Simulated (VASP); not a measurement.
# LiS2 in VASP: further runs

LiS2 is run at these levels: PBE+D3(BJ); tasks: single point.

Everything below comes from runs of VASP 6.6.1. Logs are shortened: lines on timing, memory, paths and dates and some standing lists are left out, and cuts for length are marked.

### 1 The cell of the first run

The cell holds a sheet with vacuum, 6 atoms: a = 3.001 Å, b = 3.001 Å, c = 22.000 Å, α = 90.00°, β = 90.00°, γ = 120.00°.

### 2 Single point, PBE+D3(BJ)

INCAR

```
ALGO = Normal ; DIPOL = 0.5 0.5 0.500
EDIFF = 1E-6 ; ENCUT = 650
GGA = PE ; GGA_COMPAT = F
IDIPOL = 3 ; ISIF = 2
ISMEAR = 0 ; IVDW = 12
LASPH = T ; LCHARG = T
LDIPOL = T ; LELF = T
LREAL = F ; LVACPOTAV = T
LVHAR = T ; LWAVE = F
NBANDS = 24 ; NELM = 120
NELMDL = -8 ; PREC = Accurate
SIGMA = 0.1
```

KPOINTS

```
k-points
0
Gamma
  6 6 1
```

POSCAR

```
LiS2
1.0
    3.0013559300      0.0000000000      0.0000000000
   -1.5006779700      2.5992504800      0.0000000000
    0.0000000000      0.0000000000     22.0000000000
Li S
2 4
Direct
    0.0000000000      0.0000000000      0.3808917600
    0.0000000000      0.0000000000      0.6191082400
    0.3333333300      0.6666666700      0.3292835100
    0.6666666700      0.3333333300      0.4325000000
    0.6666666700      0.3333333300      0.5675000000
    0.3333333300      0.6666666700      0.6707164900
```

Potentials or basis: VASP PAW PBE potentials, release 64 (Li_sv, S).

The run is started by

```sh
$ cat potpaw_PBE.64/Li_sv/POTCAR potpaw_PBE.64/S/POTCAR > POTCAR
$ mpirun -np 1 vasp_std > vasp.out
```

OUTCAR:

```text
EDIFF = 1E-6
   ENCUT = 650
   GGA = PE
   ISIF = 2
   ISMEAR = 0
   IVDW = 12
   LASPH = T
   LREAL = F
   NELM = 120
   NELMDL = -8
   PREC = Accurate
 IVDW          = 12

 ion  position               nearest neighbor table
   1  0.000  0.000  0.381-   4 2.07   4 2.07   4 2.07   3 2.07   3 2.07   3 2.07
   2  0.000  0.000  0.619-   5 2.07   5 2.07   5 2.07   6 2.07   6 2.07   6 2.07
   3  0.333  0.667  0.329-   1 2.07   1 2.07   1 2.07
   4  0.667  0.333  0.432-   1 2.07   1 2.07   1 2.07
   5  0.667  0.333  0.568-   2 2.07   2 2.07   2 2.07
   6  0.333  0.667  0.671-   2 2.07   2 2.07   2 2.07

  LATTYP: Found a hexagonal cell.
 ALAT       =     3.0013559300
 C/A-ratio  =     7.3300203352

  Lattice vectors:

 A1 = (   3.0013559300,   0.0000000000,   0.0000000000)
 A2 = (  -1.5006779700,   2.5992504800,   0.0000000000)
 A3 = (   0.0000000000,   0.0000000000,  22.0000000000)

Analysis of symmetry for initial positions (statically):
=====================================================================
 Subroutine PRICEL returns:
 Original cell was already a primitive cell.

 Routine SETGRP: Setting up the symmetry group for a
 hexagonal supercell.

 Subroutine GETGRP returns: Found 12 space group operations
 (whereof 12 operations were pure point group operations)
 out of a pool of 24 trial point group operations.

The static configuration has the point symmetry D_3h.

Analysis of symmetry for dynamics (positions and initial velocities):
=====================================================================
 Subroutine PRICEL returns:
 Original cell was already a primitive cell.

 Routine SETGRP: Setting up the symmetry group for a
 hexagonal supercell.

 Subroutine GETGRP returns: Found 12 space group operations
 (whereof 12 operations were pure point group operations)
 out of a pool of 24 trial point group operations.

The dynamic configuration has the point symmetry D_3h.

 Subroutine INISYM returns: Found 12 space group operations
 (whereof 12 operations are pure point group operations),
 and found     1 'primitive' translations

----------------------------------------------------------------------------------------

                                     Primitive cell

  volume of cell :     171.6281

  direct lattice vectors                    reciprocal lattice vectors
     3.001355930  0.000000000  0.000000000     0.333182743  0.192363147  0.000000000
    -1.500677970  2.599250480  0.000000000     0.000000000  0.384726292  0.000000000
     0.000000000  0.000000000 22.000000000     0.000000000  0.000000000  0.045454545

  length of vectors
     3.001355930  3.001355931 22.000000000     0.384726293  0.384726292  0.045454545

  position of ions in fractional coordinates (direct lattice)
     0.000000000  0.000000000  0.380891760
     0.000000000  0.000000000  0.619108240
     0.333333330  0.666666670  0.329283510
     0.666666670  0.333333330  0.432500000
     0.666666670  0.333333330  0.567500000
     0.333333330  0.666666670  0.670716490

  ion indices of the primitive-cell ions
   primitive index   ion index
                 1           1
                 2           2
                 3           3
                 4           4
                 5           5
                 6           6

----------------------------------------------------------------------------------------

 KPOINTS: k-points

Automatic generation of k-mesh.
 Grid dimensions read from file:
 generate k-points for:    6    6    1

 Generating k-lattice:

  Cartesian coordinates                     Fractional coordinates (reciprocal lattice)
     0.055530457  0.032060524  0.000000000     0.166666667  0.000000000  0.000000000
     0.000000000  0.064121049  0.000000000     0.000000000  0.166666667  0.000000000
     0.000000000  0.000000000  0.045454545     0.000000000  0.000000000  1.000000000

  Length of vectors
     0.064121049  0.064121049  0.045454545

  Shift w.r.t. Gamma in fractional coordinates (k-lattice)
     0.000000000  0.000000000  0.000000000

 Subroutine IBZKPT returns following result:
 ===========================================

 Found      7 irreducible k-points:

 Following reciprocal coordinates:
            Coordinates               Weight
  0.000000  0.000000  0.000000      1.000000
  0.166667  0.000000  0.000000      6.000000
  0.333333  0.000000  0.000000      6.000000
  0.500000  0.000000  0.000000      3.000000
  0.166667  0.166667  0.000000      6.000000
  0.333333  0.166667  0.000000     12.000000
  0.333333  0.333333  0.000000      2.000000
   k-points           NKPTS =      7   k-points in BZ     NKDIM =      7   number of bands    NBANDS=     24
   number of dos      NEDOS =    301   number of ions     NIONS =      6
   total plane-waves  NPLWV = 150528
   dimension x,y,z NGX =    28 NGY =   28 NGZ =  192
   dimension x,y,z NGXF=    56 NGYF=   56 NGZF=  384
   ions per type =               2   4
   NGX,Y,Z   is equivalent  to a cutoff of  15.51, 15.51, 14.51 a.u.
   NGXF,Y,Z  is equivalent  to a cutoff of  31.02, 31.02, 29.02 a.u.
 SYSTEM =  unknown system
   PREC   = accura    normal or accurate (medium, high low for compatibility)
   ISTART =      0    job   : 0-new  1-cont  2-samecut
   ICHARG =      2    charge: 1-file 2-atom 10-const
   ISPIN  =      1    spin polarized calculation?
   LNONCOLLINEAR =      F non collinear calculations
   LSORBIT =      F    spin-orbit coupling
   LASPH  =      T    aspherical Exc in radial PAW
   ENCUT  =  650.0 eV  47.77 Ry    6.91 a.u.   6.24  6.24 45.73*2*pi/ulx,y,z
   NELM   =    120;   NELMIN=  2; NELMDL= -8     # of ELM steps
   EDIFF  = 0.1E-05   stopping-criterion for ELM
   LREAL  =      F    real-space projection
   EDIFFG = 0.1E-04   stopping-criterion for IOM
   NSW    =      0    number of steps for IOM
   IBRION =     -1    ionic relax: 0-MD 1-quasi-New 2-CG
   NFREE  =      0    steps in history (QN), initial steepest desc. (CG)
   ISIF   =      2    stress and relaxation
   ISYM   =      2    0-nonsym 1-usesym 2-fastsym
   POTIM  = 0.5000    time-step for ionic-motion
   TEBEG  =    0.0;   TEEND  =   0.0 temperature during run
   PSTRESS=    0.0 pullay stress
   NELECT =      30.0000    total number of electrons
   NUPDOWN=      -1.0000    fix difference up-down
   EMIN   =  10.00;   EMAX   =-10.00  energy-range for DOS
   EFERMI =   0.00;   METHOD = LEGACY
   ISMEAR =     0;   SIGMA  =   0.10  broadening in eV -4-tet -1-fermi 0-gaus
   EFERMI_NEDOS =   21; number of points for ismear=-14 and -15
   IALGO  =     38    algorithm
   IMIX   =      4    mixing-type and parameters
     AMIX     =   0.40;   BMIX     =  1.00
     AMIX_MAG =   1.60;   BMIX_MAG =  1.00
  volume/ion in A,a.u.               =      28.60       193.03
  Fermi-wavevector in a.u.,A,eV,Ry     =   0.915347  1.729755 11.399782  0.837860
  Thomas-Fermi vector in A             =   2.040078
   LORBIT       =      0    0 simple, 1 ext, 2 COOP (PROOUT), +10 PAW based schemes
   GGA     = PE    functional components
   LHFCALC =     F    Hartree Fock is set to
   AEXX    =    0.0000 exact exchange contribution
   IVDW    =    12    specifies the selected vdW correction
   LEPSILON=     F    determine dielectric tensor
   LRPA    =     F    only Hartree local field effects (RPA)
 non-spin polarized calculation
 Gauss-broadening in eV      SIGMA  =   0.10
  energy-cutoff  :      650.00
  volume of cell :      171.63
 maximum number of plane-waves:      6523
 NGX is ok and might be reduce to    28

 number of electron      30.0000003 magnetization

 dipolmoment           0.000000      0.000000     -0.000000 electrons x Angstroem

 Free energy of the ion-electron system (eV)
  ---------------------------------------------------
  ext. energy  EPLUGINS =         0.00000000
  ---------------------------------------------------
  free energy    TOTEN  =       -15.69483553 eV

  energy without entropy =      -15.65332040  energy(sigma->0) =      -15.67407796

 E-fermi :  -0.6410     XC(G=0):  -5.4497

 val. band max:       -0.6530245158   @ k =   0.1667   0.0000   0.0000
 cond. band min:      -0.6120278608   @ k =   0.1667   0.1667   0.0000
 fundamental gap:      0.0409966550
 Fermi energy:        -0.6409757356

 k-point     1 :       0.0000    0.0000    0.0000
  band No.  band energies     occupation
      1     -44.8687      2.00000
      2     -44.8686      2.00000
      3     -15.4211      2.00000
      4     -15.1816      2.00000
      5     -13.7049      2.00000
      6     -13.3498      2.00000
[... 16 lines left out ...]
     23       7.3899      0.00000
     24       8.0694      0.00000

 k-point     2 :       0.1667    0.0000    0.0000
  band No.  band energies     occupation
      1     -44.8603      2.00000
      2     -44.8603      2.00000
      3     -15.0486      2.00000
      4     -14.8158      2.00000
      5     -13.3075      2.00000
      6     -12.9594      2.00000
[... 16 lines left out ...]
     23       7.7582      0.00000
     24       8.3567      0.00000

 k-point     3 :       0.3333    0.0000    0.0000
  band No.  band energies     occupation
      1     -44.8439      2.00000
      2     -44.8439      2.00000
      3     -14.0512      2.00000
      4     -13.8302      2.00000
      5     -12.3695      2.00000
      6     -12.0582      2.00000
[... 16 lines left out ...]
     23       7.5722      0.00000
     24       8.0763      0.00000

 k-point     4 :       0.5000    0.0000    0.0000
  band No.  band energies     occupation
      1     -44.8357      2.00000
      2     -44.8356      2.00000
      3     -13.2444      2.00000
      4     -13.0204      2.00000
      5     -11.9010      2.00000
      6     -11.6539      2.00000
[... 16 lines left out ...]
     23       7.5062      0.00000
     24       7.5557      0.00000

 k-point     5 :       0.1667    0.1667    0.0000
  band No.  band energies     occupation
      1     -44.8480      2.00000
      2     -44.8480      2.00000
      3     -14.3490      2.00000
      4     -14.1250      2.00000
      5     -12.6293      2.00000
      6     -12.3036      2.00000
[... 16 lines left out ...]
     23       8.6539      0.00000
     24       8.6843      0.00000

 k-point     6 :       0.3333    0.1667    0.0000
  band No.  band energies     occupation
      1     -44.8357      2.00000
      2     -44.8357      2.00000
      3     -13.2560      2.00000
      4     -13.0257      2.00000
      5     -11.9456      2.00000
      6     -11.7002      2.00000
[... 16 lines left out ...]
     23       8.4857      0.00000
     24       9.1883      0.00000

 k-point     7 :       0.3333    0.3333    0.0000
  band No.  band energies     occupation
      1     -44.8316      2.00000
      2     -44.8316      2.00000
      3     -12.5266      2.00000
      4     -12.0998      2.00000
      5     -12.0388      2.00000
      6     -12.0371      2.00000
[... 16 lines left out ...]
     23       8.9890      0.00000
     24       9.7707      0.00000

------------------------ aborting loop because EDIFF is reached ----------------------------------------

 Edisp (eV)   -1.84041

 E8    (eV) :    -0.7145

  FORCE on cell =-STRESS in cart. coord.  units (eV):
  Direction    XX          YY          ZZ          XY          YZ          ZX
  --------------------------------------------------------------------------------------
  -------------------------------------------------------------------------------------
  Total      11.79311    11.79311     8.81061    -0.00000     0.00000     0.00000
  in kB     110.09069   110.09069    82.24859    -0.00000     0.00000     0.00000
  external pressure =      100.81 kB  Pullay stress =        0.00 kB

 VOLUME and BASIS-vectors are now :
 -----------------------------------------------------------------------------
  energy-cutoff  :      650.00
  volume of cell :      171.63
      direct lattice vectors                 reciprocal lattice vectors
     3.001355930  0.000000000  0.000000000     0.333182743  0.192363147  0.000000000
    -1.500677970  2.599250480  0.000000000     0.000000000  0.384726292  0.000000000
     0.000000000  0.000000000 22.000000000     0.000000000  0.000000000  0.045454545

 POSITION                                       TOTAL-FORCE (eV/Angst)
 -----------------------------------------------------------------------------------
      0.00000      0.00000      8.37962        -0.000000      0.000000      0.232241
      0.00000      0.00000     13.62038        -0.000000      0.000000     -0.232241
     -0.00000      1.73283      7.24424         0.000000     -0.000000     -2.820861
      1.50068      0.86642      9.51500        -0.000000     -0.000000      3.719351
      1.50068      0.86642     12.48500        -0.000000      0.000000     -3.719351
     -0.00000      1.73283     14.75576         0.000000      0.000000      2.820861
 -----------------------------------------------------------------------------------
    total drift:                                0.000000     -0.000000      0.000000

  FREE ENERGIE OF THE ION-ELECTRON SYSTEM (eV)
  ---------------------------------------------------
  free  energy   TOTEN  =       -17.5352465108 eV

  energy  without entropy=      -17.4937313849  energy(sigma->0) =      -17.51448895

 vacuum level on the upper side and lower side of the slab         5.553         5.553
```

It took 1.7 min on 1 thread of Intel Xeon (Emerald Rapids), shared host; peak memory 0.37 GiB.

Results:

```yaml
Free_energy: -17.5352 eV
Largest_force: 3.719 eV/Å
Band_gap_on_the_k_mesh: zero (bands 15 and 16 overlap by 2.02 eV)
Dispersion_energy_per_atom: -0.307 eV
```

Forces in eV/Å, atoms in the order of the input:
```
Li   0.000  0.000  0.232
Li   0.000  0.000 -0.232
S    0.000  0.000 -2.821
S    0.000  0.000  3.719
S    0.000  0.000 -3.719
S    0.000  0.000  2.821
```

Levels at points of the mesh, in eV from the Fermi level:
```
           k point  band 11  band 12  band 13  band 14  band 15  band 16  band 17  band 18  band 19  band 20
(0.00, 0.00, 0.00)     0.96     0.96     1.11     1.11     1.63     1.63     1.72     1.72     5.70     5.88
(0.50, 0.00, 0.00)    -2.44    -1.56    -1.45    -1.29    -0.62     0.40     0.68     0.87     6.58     7.00
```

Caveat: the k points lie up to 0.40 Å⁻¹ apart, too coarse for converged energies and pressures of a metal.

### 3 Single point, PBE+D3(BJ)

This run uses another cell than the first one.

INCAR

```
  ALGO = Normal
  DIPOL = 0.5 0.5 0.283
  EDIFF = 1E-6
  ENCUT = 650
  GGA = PE
  GGA_COMPAT = F
  IDIPOL = 3
  ISIF = 2
  ISMEAR = 0
  IVDW = 12
  LASPH = T
  LCHARG = T
  LDIPOL = T
  LELF = T
  LREAL = F
  LVACPOTAV = T
  LVHAR = T
  LWAVE = F
  NBANDS = 24
  NELM = 120
  NELMDL = -8
  PREC = Accurate
  SIGMA = 0.1
```

KPOINTS is that of step 2.

POSCAR

```
LiS2
1.0
    3.0960591084      0.0000000030      0.0000000000
   -1.5480295568      2.6812658380      0.0000000000
    0.0000000000      0.0000000000     38.8230511200
Li S
2 4
Direct
    0.0000000000      0.0000000000      0.2126342556
    0.0000000000      0.0000000000      0.3540393922
    0.3333333333      0.6666666667      0.1711278293
    0.6666666667      0.3333333333      0.2585596015
    0.6666666667      0.3333333333      0.3081140464
    0.3333333333      0.6666666667      0.3955458186
```

Potentials or basis: VASP PAW PBE potentials, release 64 (Li_sv, S).

The run is started by

```sh
$ cat potpaw_PBE.64/Li_sv/POTCAR potpaw_PBE.64/S/POTCAR > POTCAR
$ mpirun -np 1 vasp_std > vasp.out
```

Wall time 3.7 min (1 thread of Intel Xeon 8481C, shared host); peak memory 0.58 GiB.

It converged, with:

| Item | Value |
| --- | --- |
| Free energy | -22.5279 eV |
| Largest force | 0.198 eV/Å |
| Band gap on the k mesh | zero (bands 15 and 16 overlap by 2.76 eV) |
| Dispersion energy per atom | -0.270 eV |

Forces on the atoms (eV/Å):
```
Li   0.000  0.000 -0.002
Li   0.000  0.000  0.002
S    0.000  0.000  0.004
S    0.000  0.000  0.198
S    0.000  0.000 -0.198
S    0.000  0.000 -0.004
```

Levels at points of the mesh, in eV from the Fermi level:
```
           k point  band 11  band 12  band 13  band 14  band 15  band 16  band 17  band 18
(0.00, 0.00, 0.00)    -1.43     1.53     1.67     1.67     1.73     1.73     1.75     1.75
(0.50, 0.00, 0.00)    -4.10    -2.82    -1.18    -1.17     0.05     0.24     0.50     2.65
```

Caveat: the k points lie up to 0.39 Å⁻¹ apart, too coarse for converged energies and pressures of a metal.

The gap in the log of VASP goes by the Fermi energy; the results here count the filled bands.